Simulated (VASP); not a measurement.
## As: single point with PBE

Crystal: As.

```xyz
2
Lattice="-1.9651 1.9651 1.0511 1.9651 -1.9651 1.0511 1.9651 1.9651 -1.0511" Properties=species:S:1:pos:R:3 pbc="T T T"
As    0.0000   -0.9826   -0.2628
As    0.0000    0.9826    0.2628
```

```json
{
 "Program": "VASP 6.6.1",
 "Task": "single point",
 "Functional": "PBE",
 "Potentials or basis": "VASP PAW PBE potentials, release 64 (As)",
 "Cutoff": "520 eV",
 "k mesh": "17 × 17 × 17",
 "Occupations": "fermi-dirac, width 0.1 eV",
 "Spin": "no spin polarisation",
 "Dipole correction": "no",
 "k mesh for the DOS": "26 × 26 × 26",
 "Occupations for the DOS": "tetrahedron",
 "Further INCAR settings": "ALGO = Normal; EDIFF = 1e-07"
}
```

```yaml
Valence_electrons_inside_the_program's_atomic_spheres: As 4.01
```

Levels at points of the mesh, in eV from the Fermi level:
| k point | band 2 | band 3 | band 4 | band 5 | band 6 | band 7 | band 8 | band 9 |
| --- | --- | --- | --- | --- | --- | --- | --- | --- |
| (0.00, 0.00, 0.00) | -10.00 | -10.00 | -6.27 | -2.95 | 9.62 | 9.62 | 10.64 | 13.36 |
| (0.50, 0.00, 0.00) | -16.10 | -8.87 | -7.79 | -5.59 | -3.22 | 2.47 | 5.63 | 10.16 |
| (0.50, 0.50, 0.00) | -22.77 | -4.32 | -4.32 | -0.62 | -0.62 | 9.75 | 9.75 | 13.05 |
| (0.50, 0.50, 0.50) | -17.81 | -17.39 | -17.39 | 6.65 | 6.65 | 18.43 | 18.43 | 20.45 |

It took 80 s on 1 thread of Intel(R) Xeon(R) 6975P-C (Granite Rapids) (shared host), peak memory 0.36 GiB.
